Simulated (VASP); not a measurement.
# Na (Fm-3m) in VASP: further runs, part 2 of 2

VASP 6.6.1. Earlier steps stand in the parts before.

## 3. Relaxation of cell and atoms, PBEsol, target pressure 200 GPa, at which the enthalpy is minimised

This run uses another cell than the first one, of 8.24 Å³/atom.

INCAR reads:

```
  PREC = Accurate
  ENCUT = 500
  EDIFF = 1E-7
  ISMEAR = 0
  SIGMA = 0.1
  LREAL = False
  LASPH = True
  NELM = 120
  ALGO = Normal
  ISIF = 3
  LWAVE = False
  LCHARG = False
  GGA = PS
  IBRION = 2
  NSW = 70
  EDIFFG = -0.004
  PSTRESS = 2000.0
  GGA_COMPAT = False
  NELMIN = 4
```

KPOINTS reads:

```
Automatic mesh
0
Gamma
  22 22 22
```

POSCAR reads:

```
Na
1.0
    0.0000000000      1.6028700638      1.6028700638
    1.6028700638      0.0000000000      1.6028700638
    1.6028700638      1.6028700638      0.0000000000
Na
1
Direct
    0.0000000000      0.0000000000      0.0000000000
```

Potentials or basis: VASP PAW PBE potentials, release 64 (Na_pv).

On the command line:

```
$ cat potpaw_PBE.64/Na_pv/POTCAR > POTCAR
$ mpirun -np 1 vasp_std > vasp.out
```

Wall time 30 s (1 thread of Intel Xeon (Emerald Rapids), shared host); peak memory 0.13 GiB.

The run converged. Its results:

* Free energy: 3.5810 eV
* Relaxed volume: 8.26 Å³/atom
* Relaxed cell: a = 2.269 Å, b = 2.269 Å, c = 2.269 Å, α = 60.00°, β = 60.00°, γ = 60.00°
* Space group after relaxing (to 0.1 Å): Fm-3m (No. 225)
* Energy change on relaxing (the run minimises the enthalpy): -33.9 meV/atom
* Ionic steps: 3
* Pressure after relaxing: 199.9 GPa
* Band gap on the k mesh: zero (an odd number of electrons rules out a gap without spin polarisation)

Step by step:
```
step  energy change (eV)  largest force (eV/Å)  pressure (GPa)  volume (Å³)
   1              0.0000                0.0000          201.71         8.24
   2             -0.1303                0.0000          194.67         8.34
   3             -0.0339                0.0000          199.93         8.26
```

Final structure:
```yaml
crystal:
  lattice:
    - [0.00000, 1.60462, 1.60462]
    - [1.60462, 0.00000, 1.60462]
    - [1.60462, 1.60462, 0.00000]
  atoms:
    - { symbol: Na, position: [0.00000, 0.00000, 0.00000] }
```

Levels at points of the mesh, in eV from the Fermi level:
```
           k point  band 2  band 3  band 4  band 5  band 6  band 7
(0.00, 0.00, 0.00)  -27.35  -27.35   -8.21   22.18   22.18   22.18
(0.50, 0.00, 0.00)  -27.59  -27.59    1.27    2.09   19.61   19.61
(0.50, 0.50, 0.00)  -28.10  -28.10    2.00    5.20    9.25   19.11
```

Caveat: the cell is relaxed towards a set pressure, so the run minimises the enthalpy, not the energy; the PAW data sets were made with another functional, which shifts forces and pressure a little.

## 4. Single point, PBEsol

This run uses another cell than the first one, of 8.24 Å³/atom.

INCAR reads:

```
SYSTEM = Na
ALGO     = Normal         ! electronic algorithm
EDIFF    = 1E-6           ! SCF threshold, eV
ENCUT    = 500            ! plane-wave cutoff, eV
GGA      = PS             ! functional
GGA_COMPAT= .FALSE.      
ISIF     = 2              ! what is computed and relaxed
ISMEAR   = 0              ! smearing method
LASPH    = .TRUE.         ! aspherical terms in the spheres
LCHARG   = .TRUE.         ! write CHGCAR
LELF     = .TRUE.         ! ELF
LREAL    = .FALSE.        ! projectors in reciprocal space
LVHAR    = .TRUE.       
LWAVE    = .FALSE.        ! write WAVECAR
NBANDS   = 10             ! bands
NELM     = 120            ! most SCF steps
PREC     = Accurate       ! precision mode
SIGMA    = 0.1            ! smearing width, eV
```

KPOINTS reads:

```
k-points
0
G
  22 22 22
  0 0 0
```

POSCAR is that of step 3.

Potentials or basis: VASP PAW PBE potentials, release 64 (Na_pv).

On the command line:

```
$ cat potpaw_PBE.64/Na_pv/POTCAR > POTCAR
$ mpirun -np 1 vasp_std > vasp.out
```

OUTCAR:

```text
SYSTEM = Na
   EDIFF = 1E-6
   ENCUT = 500
   GGA = PS
   ISIF = 2
   ISMEAR = 0
   LASPH = .TRUE.
   LREAL = .FALSE.
   NELM = 120
   PREC = Accurate

 ion  position               nearest neighbor table
   1  0.000  0.000  0.000-

  LATTYP: Found a face centered cubic cell.
 ALAT       =     3.2057401276

  Lattice vectors:

 A1 = (   0.0000000000,   1.6028700638,   1.6028700638)
 A2 = (   1.6028700638,   0.0000000000,   1.6028700638)
 A3 = (   1.6028700638,   1.6028700638,   0.0000000000)
[... 482 lines left out ...]
      1     -18.1384      2.00000
      2     -15.9040      2.00000
      3     -15.8641      2.00000
      4      12.4485      0.00000
      5      14.5644      0.00000
      6      30.1953      0.00000
      7      31.4502      0.00000
      8      36.4420      0.00000
      9      41.8555      0.00000
     10      43.1297      0.00000

 [... further k-points ...]
[... 5 lines left out ...]
  --------------------------------------------------------------------------------------
  -------------------------------------------------------------------------------------
  Total       10.3745733     10.3745733     10.3745733     -0.0000000     -0.0000000      0.0000000
  in kB     2018.1613100   2018.1613100   2018.1613100     -0.0000000     -0.0000000      0.0000000
  external PRESSURE =    2018.1613100 kB  Pullay stress =       0.0000000 kB

 VOLUME and BASIS-vectors are now :
 -----------------------------------------------------------------------------
  energy-cutoff  :      500.00
  volume of cell :        8.24
      direct lattice vectors                 reciprocal lattice vectors
     0.000000000  1.602870064  1.602870064    -0.311940444  0.311940444  0.311940444
     1.602870064  0.000000000  1.602870064     0.311940444 -0.311940444  0.311940444
     1.602870064  1.602870064  0.000000000     0.311940444  0.311940444 -0.311940444

 POSITION                                       TOTAL-FORCE (eV/Angst)
 -----------------------------------------------------------------------------------
      0.00000      0.00000      0.00000         0.000000      0.000000      0.000000
 -----------------------------------------------------------------------------------
    total drift:                                0.000000     -0.000000     -0.000000

  FREE ENERGIE OF THE ION-ELECTRON SYSTEM (eV)
  ---------------------------------------------------
  free  energy   TOTEN  =         3.6148359854 eV

  energy  without entropy=        3.6161367409  energy(sigma->0) =        3.61548636
```

stdout:

```text
POSCAR found type information on POSCAR Na
 POSCAR found :  1 types and       1 ions
 scaLAPACK will be used
 -----------------------------------------------------------------------------
|                                                                             |
|                                                                             |
|     You enforced a specific xc type in the INCAR file but a different       |
|     I HOPE YOU KNOW WHAT YOU ARE DOING!                                     |
|                                                                             |
 -----------------------------------------------------------------------------

 LDA part: xc-table for (Slater+PW92), standard interpolation
 POSCAR, INCAR and KPOINTS ok, starting setup
 FFT: planning ... GRIDC
 FFT: planning ... GRID_SOFT
 FFT: planning ... GRID
 WAVECAR not read
 entering main loop
```

Run time: 17 s. Hardware: 1 thread of Intel Xeon (Emerald Rapids), shared host; peak memory 0.13 GiB.

Results:

```
Free energy            : 3.6148 eV
Pressure               : 201.8 GPa
Band gap on the k mesh : zero (an odd number of electrons rules out a gap without spin polarisation)
```

Caveat: the cell stands under pressure; the PAW data sets were made with another functional, which shifts forces and pressure a little.

## 5. Summary

```tsv
task	cell	gap on the mesh (eV)	pressure (GPa)
single point	a = 2.077 Å, angles 60.0°, 1 atom	none	403.9
relaxation of cell and atoms	relaxed to 200 GPa from a = 2.267 Å, angles 60.0°, 1 atom	none	199.9
single point	a = 2.267 Å, angles 60.0°, 1 atom	none	201.8
```

Alike in all rows: level PBEsol; potentials or basis VASP PAW PBE potentials, release 64 (Na_pv); no spin polarisation; k mesh 22 × 22 × 22; cutoff (eV) 500; smearing gaussian 0.1 eV.

Caveats: the PAW data sets were made with another functional, which shifts forces and pressure a little; the cell stands under pressure (at least some runs); atoms lie so close that the PAW spheres overlap strongly, which falsifies energies and pressures (at least some runs); the cell is relaxed towards a set pressure, so the run minimises the enthalpy, not the energy (at least some runs).

Absolute energies hang on the potentials; compare differences alone.
